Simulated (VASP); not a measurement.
TmH:

```xyz
4
Lattice="-0.0786 -2.3569 -2.4319 -2.4114 -0.0300 -2.4805 2.4230 2.5143 -4.9427" Properties=species:S:1:pos:R:3 pbc="T T T"
Tm    0.0182   -0.1419   -2.5958
Tm   -0.1774    0.2085   -7.3921
H     0.0170    0.2069   -4.8640
H    -0.0368   -2.4392   -2.3628
```

- Program: VASP 6.6.1
- Task: relaxation of cell and atoms
- Functional: PBE
- Potentials or basis: VASP PAW PBE potentials, release 64 (Tm_3, H), 4f in core
- Cutoff: 500 eV
- k mesh: 8 × 8 × 8
- Occupations: gaussian, width 0.2 eV
- Spin: no spin polarisation

At the start: pressure 2.3 GPa; volume 14.08 Å³/atom.

Where does the relaxation end?

Over 16 steps the energy falls by 54.9 meV/atom and the volume is 14.27 Å³/atom (+1.3 %); space group P1 (No. 1, to 0.1 Å) before, R-3m (No. 166, to 0.1 Å).

Step by step:
| step | energy change (eV) | largest force (eV/Å) | pressure (GPa) | volume (Å³) |
| --- | --- | --- | --- | --- |
| 1 | 0.0000 | 0.8823 | 2.25 | 56.32 |
| 2 | -0.0958 | 0.5827 | -0.15 | 57.94 |
| 3 | -0.1345 | 0.3421 | -2.40 | 59.78 |
| 4 | -0.1754 | 0.2793 | -0.77 | 58.07 |
| 5 | -0.1870 | 0.2252 | 0.84 | 56.64 |
| 6 | -0.2027 | 0.1515 | 0.53 | 56.82 |
| 7 | -0.2120 | 0.1251 | 0.18 | 57.09 |
| 8 | -0.2147 | 0.0794 | -0.16 | 57.34 |
| 9 | -0.2159 | 0.0419 | -0.56 | 57.67 |
| 10 | -0.2175 | 0.0322 | -0.18 | 57.33 |
| 11 | -0.2178 | 0.0371 | 0.09 | 57.09 |
| 12 | -0.2183 | 0.0330 | 0.07 | 57.11 |
| 13 | -0.2188 | 0.0290 | 0.01 | 57.15 |
| 14 | -0.2193 | 0.0271 | -0.03 | 57.17 |
| 15 | -0.2194 | 0.0266 | -0.07 | 57.20 |
| 16 | -0.2196 | 0.0226 | 0.07 | 57.08 |

Final structure:
```
CELL_PARAMETERS angstrom
0.00055 -2.44066 -2.42140
-2.42100 -0.00058 -2.42149
2.41436 2.42933 -4.83531
ATOMIC_POSITIONS crystal
Tm 0.24847 0.25025 0.25032
Tm 0.75042 0.74985 0.75017
H 0.49002 0.49703 0.51510
H 0.01109 0.00286 0.98441
```

Cost: the PBE cell relaxation behind this (4 atoms in its input) took 51 min of wall time on one MPI rank of Intel Xeon Platinum 8259CL (Skylake/Cascade Lake). Command: `mpirun -np 1 vasp_std > vasp.out`. The host was shared with other jobs, which can slow a run.
